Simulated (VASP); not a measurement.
# Al4NiPd3 (Im-3m) in VASP: further runs

The runs below take Al4NiPd3 through single point, relaxation of cell and atoms, with PBE.

Everything below comes from runs of VASP 6.6.1. Logs are shortened: lines on timing, memory, paths and dates and some standing lists are left out, and cuts for length are marked.

### 1 The cell of the first run

It takes space group Im-3m (No. 229, cubic). Conventional cell: a = 6.076 Å, b = 6.076 Å, c = 6.076 Å, α = 90.00°, β = 90.00°, γ = 90.00°. Al (site symmetry -3m) has 2 Ni at 2.63 Å and 6 Pd at 2.63 Å and 6 Al at 3.04 Å within 3.5 Å. Ni (site symmetry m-3m) has 8 Al at 2.63 Å and 6 Pd at 3.04 Å within 3.5 Å. Pd (site symmetry 4/mmm) has 8 Al at 2.63 Å and 2 Ni at 3.04 Å and 4 Pd at 3.04 Å within 3.5 Å.

### 2 Single point, PBE

The input, INCAR:

```
SYSTEM = Al4NiPd3
PREC = Accurate
ENCUT = 600
EDIFF = 1E-6
ISMEAR = -1
SIGMA = 0.15
LREAL = .False.
LASPH = .True.
NELM = 120
ALGO = Normal
ISIF = 2
LWAVE = .False.
LCHARG = .False.
GGA = PE
NBANDS = 36
GGA_COMPAT = .False.
```

The input, KPOINTS:

```
Automatic mesh
0
Gamma
  10 10 10
  0 0 0
```

The input, POSCAR:

```
Al4NiPd3
1.0
   -3.0382320070      3.0382320070      3.0382320070
    3.0382320070     -3.0382320070      3.0382320070
    3.0382320070      3.0382320070     -3.0382320070
Al Ni Pd
4 1 3
Direct
    0.5000000000      0.5000000000      0.5000000000
    0.0000000000      0.5000000000      0.0000000000
    0.5000000000      0.0000000000      0.0000000000
    0.0000000000      0.0000000000      0.5000000000
    0.0000000000      0.0000000000      0.0000000000
    0.5000000000      0.0000000000      0.5000000000
    0.0000000000      0.5000000000      0.5000000000
    0.5000000000      0.5000000000      0.0000000000
```

Potentials or basis: VASP PAW PBE potentials, release 64 (Al, Ni, Pd).

Command:

```console
> cat potpaw_PBE.64/Al/POTCAR potpaw_PBE.64/Ni/POTCAR potpaw_PBE.64/Pd/POTCAR > POTCAR
> mpirun -np 1 vasp_std > vasp.out
```

OUTCAR:

```text
SYSTEM = Al4NiPd3
   PREC = Accurate
   ENCUT = 600
   EDIFF = 1E-6
   ISMEAR = -1
   LREAL = .False.
   LASPH = .True.
   NELM = 120
   ISIF = 2
   GGA = PE

 ion  position               nearest neighbor table
   1  0.500  0.500  0.500-   5 2.63   6 2.63   7 2.63   8 2.63   8 2.63   6 2.63   7 2.63   5 2.63
                             4 3.04   3 3.04   2 3.04   2 3.04   4 3.04   3 3.04
   2  0.000  0.500  0.000-   5 2.63   6 2.63   7 2.63   8 2.63   7 2.63   5 2.63   8 2.63   6 2.63
                             4 3.04   4 3.04   1 3.04   1 3.04   3 3.04   3 3.04
   3  0.500  0.000  0.000-   5 2.63   6 2.63   7 2.63   8 2.63   6 2.63   8 2.63   5 2.63   7 2.63
                             4 3.04   1 3.04   1 3.04   4 3.04   2 3.04   2 3.04
   4  0.000  0.000  0.500-   5 2.63   6 2.63   7 2.63   8 2.63   5 2.63   7 2.63   6 2.63   8 2.63
                             3 3.04   2 3.04   1 3.04   3 3.04   1 3.04   2 3.04
   5  0.000  0.000  0.000-   1 2.63   2 2.63   3 2.63   4 2.63   4 2.63   2 2.63   3 2.63   1 2.63
                             7 3.04   7 3.04   8 3.04   6 3.04   8 3.04   6 3.04
   6  0.500  0.000  0.500-   1 2.63   2 2.63   3 2.63   4 2.63   3 2.63   1 2.63   4 2.63   2 2.63
                             7 3.04   8 3.04   8 3.04   5 3.04   7 3.04   5 3.04
   7  0.000  0.500  0.500-   1 2.63   2 2.63   3 2.63   4 2.63   2 2.63   4 2.63   1 2.63   3 2.63
                             6 3.04   5 3.04   8 3.04   8 3.04   6 3.04   5 3.04
   8  0.500  0.500  0.000-   1 2.63   2 2.63   3 2.63   4 2.63   1 2.63   3 2.63   2 2.63   4 2.63
                             6 3.04   6 3.04   7 3.04   7 3.04   5 3.04   5 3.04

  LATTYP: Found a body centered cubic cell.
 ALAT       =     6.0764640140

  Lattice vectors:

 A1 = (  -3.0382320070,   3.0382320070,   3.0382320070)
 A2 = (   3.0382320070,  -3.0382320070,   3.0382320070)
 A3 = (   3.0382320070,   3.0382320070,  -3.0382320070)

Analysis of symmetry for initial positions (statically):
=====================================================================
 Subroutine PRICEL returns:
 Original cell was already a primitive cell.

 Routine SETGRP: Setting up the symmetry group for a
 body centered cubic supercell.

 Subroutine GETGRP returns: Found 48 space group operations
 (whereof 48 operations were pure point group operations)
 out of a pool of 48 trial point group operations.

The static configuration has the point symmetry O_h .

Analysis of symmetry for dynamics (positions and initial velocities):
=====================================================================
 Subroutine PRICEL returns:
 Original cell was already a primitive cell.

 Routine SETGRP: Setting up the symmetry group for a
 body centered cubic supercell.

[... 126 lines left out ...]
   PSTRESS=    0.0 pullay stress
   NELECT =      52.0000    total number of electrons
   NUPDOWN=      -1.0000    fix difference up-down
   EMIN   =  10.00;   EMAX   =-10.00  energy-range for DOS
   EFERMI =   0.00;   METHOD = LEGACY
   ISMEAR =    -1;   SIGMA  =   0.15  broadening in eV -4-tet -1-fermi 0-gaus
   EFERMI_NEDOS =   21; number of points for ismear=-14 and -15
   IALGO  =     38    algorithm
   IMIX   =      4    mixing-type and parameters
     AMIX     =   0.40;   BMIX     =  1.00
     AMIX_MAG =   1.60;   BMIX_MAG =  1.00
  volume/ion in A,a.u.               =      14.02        94.63
  Fermi-wavevector in a.u.,A,eV,Ry     =   1.266976  2.394237 21.840451  1.605228
  Thomas-Fermi vector in A             =   2.400148
   LORBIT       =      0    0 simple, 1 ext, 2 COOP (PROOUT), +10 PAW based schemes
   GGA     = PE    functional components
   LHFCALC =     F    Hartree Fock is set to
   AEXX    =    0.0000 exact exchange contribution
   IVDW    =     0    specifies the selected vdW correction
   LEPSILON=     F    determine dielectric tensor
   LRPA    =     F    only Hartree local field effects (RPA)
 non-spin polarized calculation
  energy-cutoff  :      600.00
  volume of cell :      112.18
 maximum number of plane-waves:      3781
   NGX = 21   NGY = 21   NGZ = 21

 number of electron      52.0000002 magnetization

 Free energy of the ion-electron system (eV)
  ---------------------------------------------------
  ext. energy  EPLUGINS =         0.00000000
  ---------------------------------------------------
  free energy    TOTEN  =       -42.49621695 eV

  energy without entropy =      -42.28157956  energy(sigma->0) =      -42.38889826

 E-fermi :  10.1204     XC(G=0): -11.9351

 val. band max:       10.0797478630   @ k =   0.2000   0.1000   0.1000
 cond. band min:      10.1263511593   @ k =   0.5000   0.5000   0.2000
 fundamental gap:      0.0466032963
 Fermi energy:        10.1204020187

 k-point     1 :       0.0000    0.0000    0.0000
  band No.  band energies     occupation
      1      -0.4076      2.00000
      2       3.3676      2.00000
      3       3.3676      2.00000
      4       3.3676      2.00000
      5       5.0273      2.00000
      6       5.0273      2.00000
[... 925 lines left out ...]
     35      15.4762      0.00000
     36      16.0155      0.00000

 [... further k-points ...]

------------------------ aborting loop because EDIFF is reached ----------------------------------------

  FORCE on cell =-STRESS in cart. coord.  units (eV):
  Direction    XX          YY          ZZ          XY          YZ          ZX
  --------------------------------------------------------------------------------------
  -------------------------------------------------------------------------------------
  Total       -0.0212717     -0.0212717     -0.0212717      0.0000000      0.0000000     -0.0000000
  in kB       -0.3038011     -0.3038011     -0.3038011      0.0000000      0.0000000     -0.0000000
  external PRESSURE =      -0.3038011 kB  Pullay stress =       0.0000000 kB

 VOLUME and BASIS-vectors are now :
 -----------------------------------------------------------------------------
  energy-cutoff  :      600.00
  volume of cell :      112.18
      direct lattice vectors                 reciprocal lattice vectors
    -3.038232007  3.038232007  3.038232007     0.000000000  0.164569394  0.164569394
     3.038232007 -3.038232007  3.038232007     0.164569394  0.000000000  0.164569394
     3.038232007  3.038232007 -3.038232007     0.164569394  0.164569394  0.000000000

 POSITION                                       TOTAL-FORCE (eV/Angst)
 -----------------------------------------------------------------------------------
      1.51912      1.51912      1.51912         0.000000      0.000000      0.000000
      1.51912     -1.51912      1.51912        -0.000000      0.000000      0.000000
     -1.51912      1.51912      1.51912        -0.000000      0.000000     -0.000000
      1.51912      1.51912     -1.51912        -0.000000      0.000000     -0.000000
      0.00000      0.00000      0.00000         0.000000      0.000000     -0.000000
      0.00000      3.03823      0.00000        -0.000000     -0.000000     -0.000000
      3.03823      0.00000      0.00000         0.000000     -0.000000      0.000000
      0.00000      0.00000      3.03823         0.000000     -0.000000     -0.000000
 -----------------------------------------------------------------------------------
    total drift:                               -0.000000      0.000000     -0.000000

  FREE ENERGIE OF THE ION-ELECTRON SYSTEM (eV)
  ---------------------------------------------------
  free  energy   TOTEN  =       -42.4962169543 eV

  energy  without entropy=      -42.2815795581  energy(sigma->0) =      -42.38889826
```

Run time: 2.5 min. Hardware: 1 thread of Oxide Virtual Turin-like, shared host; peak memory 0.36 GiB.

What came out:

```yaml
Free_energy: -42.4962 eV
Pressure: 0.0 GPa
Band_gap_on_the_k_mesh: zero (bands 26 and 27 overlap by 2.96 eV)
```

### 3 Relaxation of cell and atoms, PBE

The input, INCAR:

```
PREC = Accurate ; ENCUT = 600
EDIFF = 1E-7 ; ISMEAR = -1
SIGMA = 0.15 ; LREAL = False
LASPH = True ; NELM = 120
ALGO = Normal ; ISIF = 3
LWAVE = False ; LCHARG = False
GGA = PE ; IBRION = 2
NSW = 80 ; EDIFFG = -0.001
GGA_COMPAT = False ; NELMIN = 4
```

The input, KPOINTS:

```
regular mesh
0
Gamma
  10 10 10
```

Edit POSCAR of step 2 so:

```diff
@@ -2,5 +2,5 @@
 1.0
-   -3.0382320070      3.0382320070      3.0382320070
-    3.0382320070     -3.0382320070      3.0382320070
-    3.0382320070      3.0382320070     -3.0382320070
+   -3.0373203000      3.0373203000      3.0373203000
+    3.0373203000     -3.0373203000      3.0373203000
+    3.0373203000      3.0373203000     -3.0373203000
 Al Ni Pd
```

Potentials or basis: VASP PAW PBE potentials, release 64 (Al, Ni, Pd).

Command:

```console
> cat potpaw_PBE.64/Al/POTCAR potpaw_PBE.64/Ni/POTCAR potpaw_PBE.64/Pd/POTCAR > POTCAR
> mpirun -np 1 vasp_std > vasp.out
```

It took 4.3 min on 1 thread of Oxide Virtual Turin-like, shared host; peak memory 0.37 GiB.

Results (log left out):

| Property | Result |
| --- | --- |
| Free energy | -42.4962 eV |
| Relaxed volume | 14.02 Å³/atom |
| Relaxed cell | a = 5.262 Å, b = 5.262 Å, c = 5.262 Å, α = 109.47°, β = 109.47°, γ = 109.47° |
| Space group after relaxing (to 0.1 Å) | Im-3m (No. 229) |
| Energy gained by relaxing | 0.0 meV/atom |
| Ionic steps | 3 |
| Pressure after relaxing | 0.0 GPa |
| Band gap on the k mesh | zero (bands 26 and 27 overlap by 2.96 eV) |

Final structure:
```xyz
8
Lattice="-3.0381 3.0381 3.0381 3.0381 -3.0381 3.0381 3.0381 3.0381 -3.0381" Properties=species:S:1:pos:R:3 pbc="T T T"
Al    1.5190    1.5190    1.5190
Al    1.5190   -1.5190    1.5190
Al   -1.5190    1.5190    1.5190
Al    1.5190    1.5190   -1.5190
Ni    0.0000    0.0000    0.0000
Pd    0.0000    3.0381    0.0000
Pd    3.0381    0.0000    0.0000
Pd    0.0000    0.0000    3.0381
```

Levels at points of the mesh, in eV from the Fermi level:
| k point | band 22 | band 23 | band 24 | band 25 | band 26 | band 27 | band 28 | band 29 | band 30 | band 31 |
| --- | --- | --- | --- | --- | --- | --- | --- | --- | --- | --- |
| (0.00, 0.00, 0.00) | -1.90 | -1.79 | -1.79 | -1.79 | -1.26 | -1.26 | 1.69 | 1.99 | 1.99 | 2.45 |
| (0.50, 0.00, 0.00) | -1.98 | -1.69 | -1.19 | -0.83 | -0.65 | 0.96 | 1.12 | 2.27 | 2.79 | 4.66 |
| (0.50, 0.50, 0.50) | -1.58 | -1.58 | -1.10 | -0.76 | -0.76 | 1.58 | 2.29 | 2.29 | 2.29 | 4.78 |

The gap in the log of VASP goes by the Fermi energy; the results here count the filled bands.